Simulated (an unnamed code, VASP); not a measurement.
## One calculation of TaN, two programs

```
CELL_PARAMETERS angstrom
2.18784 -2.18784 0.00000
2.18784 0.00000 -2.18784
9.90608 9.90608 9.90608
ATOMIC_POSITIONS crystal
Ta 0.66667 0.66667 0.25767
Ta 0.00000 0.00000 0.11043
Ta 0.33333 0.33333 0.40491
Ta 0.66667 0.66667 0.69939
Ta 0.00000 0.00000 0.55215
Ta 0.33333 0.33333 0.84663
N 0.00000 0.00000 0.33129
N 0.33333 0.33333 0.18405
N 0.66667 0.66667 0.47853
N 0.00000 0.00000 0.77301
N 0.33333 0.33333 0.62577
N 0.66667 0.66667 0.03681
```

Alike in both runs: task single point; functional PBEsol; k mesh 22 × 22 × 4; occupations gaussian, width 0.15 eV; no spin polarisation.

|  | VASP | unnamed code |
| --- | --- | --- |
| version | VASP 6.6.1 | unnamed code |
| potentials or method | VASP PAW PBE potentials, release 64 (Ta_pv, N) | scalar-relativistic, plane waves, PAW |
| plane-wave cutoff (eV) | 520 | 420 |
| valence electrons in the cell | 96 | 108 |

VASP gave:

- gap on the k mesh at the Fermi level (eV): none
- pressure (GPa): -5.8
- traceless stress, the component that is largest in VASP (GPa): -0.80
- rms of the force components (eV/Å): 0.974

Problem. What did the unnamed code give for the same quantities?

Solution. gap on the k mesh at the Fermi level (eV): none; pressure (GPa): -6.6; traceless stress, the component that is largest in VASP (GPa): -0.80; rms of the force components (eV/Å): 0.979.

VASP's potentials were made for PBE, not for PBEsol. Atom by atom the forces differ by 0.012 eV/Å (rms over components). A gap of «none» marks a metal or a gap that the smearing closes. The functional is the same, so the differences come from potentials, cutoffs and numerics. VASP's potentials hold 96 valence electrons a cell and the unnamed code's 108, so a difference there can come from the potentials and not from the codes.

Spin-orbit coupling is off throughout.

Time and hardware:

- unnamed code: 49 s of wall time on 2 threads of an Intel Xeon 6975P-C (Granite Rapids), started by `dft run input.yaml --threads 2 --pin off --max-ram 5120MiB --backend cpu --events-out ev --progress --plain --runs-dir out`.

Each run was timed once on a host shared with other jobs, which can slow it. A time includes anything else that the run computed. The unnamed code was a development build. These times show the scale of the cost.
